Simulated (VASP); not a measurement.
## ScAlN2: single point with PBE

ScAlN2:

```xyz
8
Lattice="2.9862 0.0000 0.0000 -1.4931 2.5861 0.0000 0.0000 0.0000 10.5213" Properties=species:S:1:pos:R:3 pbc="T T T"
Sc    0.0000    0.0000    2.6303
Sc    0.0000    0.0000    7.8910
Al    0.0000    0.0000    0.0000
Al    0.0000    0.0000    5.2607
N     0.0000    1.7241    4.0652
N     0.0000    1.7241    1.1954
N     1.4931    0.8620    6.4561
N     1.4931    0.8620    9.3259
```

The cell was generated, and may not be a known phase.

| Property | Result |
| --- | --- |
| Program | VASP 6.6.1 |
| Task | single point |
| Functional | PBE |
| Potentials or basis | VASP PAW PBE potentials, release 64 (Sc_sv, Al, N) |
| Cutoff | 600 eV |
| k mesh | 3 × 3 × 2 |
| Occupations | gaussian, width 0.15 eV |
| Spin | no spin polarisation |
| Dipole correction | no |
| Further INCAR settings | ALGO = Normal; EDIFF = 1e-06; NBANDS = 34 |

The pressure is 0.5 GPa. The largest force is 0.069 eV/Å and the band gap on the k mesh is 1.03 eV (least direct gap 1.60 eV).

Forces on the atoms (eV/Å):
```
Sc   0.000  0.000  0.000
Sc   0.000  0.000  0.000
Al   0.000  0.000  0.000
Al   0.000  0.000  0.000
N    0.000  0.000  0.069
N    0.000  0.000 -0.069
N    0.000  0.000 -0.069
N    0.000  0.000  0.069
```

Stress tensor (GPa, compression positive):
```
0.45 0.00 0.00
0.00 0.45 0.00
0.00 0.00 0.61
```

Levels at points of the mesh, in eV from the valence-band top:
| k point | band 21 | band 22 | band 23 | band 24 | band 25 | band 26 | band 27 | band 28 |
| --- | --- | --- | --- | --- | --- | --- | --- | --- |
| (0.00, 0.00, 0.00) | -0.78 | -0.44 | -0.44 | 0.00 | 1.60 | 2.57 | 3.82 | 3.82 |
| (0.00, 0.00, 0.50) | -0.56 | -0.56 | -0.56 | -0.56 | 2.29 | 2.29 | 3.87 | 3.87 |

Wall time 30 s on 1 thread of Intel Xeon 8481C, on a shared host, peak memory 0.21 GiB.

Caveat: the k points lie up to 0.81 Å⁻¹ apart, too coarse for converged energies, forces and pressures. A k mesh can miss the band edges.
